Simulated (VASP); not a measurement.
Set up this calculation in VASP 6.6.1, as the native input.

```yaml
Task: single point
Functional: PBE
Dispersion: D3(BJ)
Potentials_or_basis: VASP PAW PBE potentials, release 64 (Ga_d, N)
Cutoff: 520 eV
k_mesh: 12 × 12 × 1
Occupations: gaussian, width 0.02 eV
Spin: no spin polarisation
Dipole_correction: yes
Further_INCAR_settings: ALGO = Normal; EDIFF = 1e-06; NBANDS = 16; NELMDL = -8
```

The structure of GaN lies in POSCAR:

```
GaN
1.0
    2.9660000000      0.0000000000      0.0000000000
   -1.4830000000      2.5686313476      0.0000000000
    0.0000000000      0.0000000000     28.0000000000
Ga N
1 1
Direct
    0.3333333333      0.6666666667      0.5076607143
    0.6666666667      0.3333333333      0.4923392857
```

The input as run:

INCAR

```
PREC     = Accurate       # precision mode
ENCUT    = 520            # plane-wave cutoff, eV
EDIFF    = 1E-6           # SCF threshold, eV
ISMEAR   = 0              # smearing method
SIGMA    = 0.02           # smearing width, eV
LREAL    = False          # projectors in reciprocal space
LASPH    = True           # aspherical terms in the spheres
NELM     = 120            # most SCF steps
ALGO     = Normal         # electronic algorithm
ISIF     = 2              # what is computed and relaxed
LWAVE    = False          # write WAVECAR
LCHARG   = True           # write CHGCAR
LDIPOL   = True         
IDIPOL   = 3            
DIPOL    = 0.5 0.5 0.500
GGA      = PE             # functional
IVDW     = 12             # dispersion correction
LELF     = True           # ELF
LVHAR    = True         
LVACPOTAV= True         
NBANDS   = 16             # bands
GGA_COMPAT= False        
NELMDL   = -8
```

KPOINTS

```
regular mesh
0
Gamma
  12 12 1
```

Potentials or basis: VASP PAW PBE potentials, release 64 (Ga_d, N).

The run is started by

```sh
$ cat potpaw_PBE.64/Ga_d/POTCAR potpaw_PBE.64/N/POTCAR > POTCAR
$ mpirun -np 1 vasp_std > vasp.out
```

Results of the run:

```yaml
Largest_force: 0.760 eV/Å
Band_gap_on_the_k_mesh: 1.54 eV
Dispersion_energy_per_atom: -0.104 eV
```

It took 2.1 min on 1 thread of Intel(R) Xeon(R) Processor (Emerald Rapids), with other jobs on the host, peak memory 0.37 GiB.
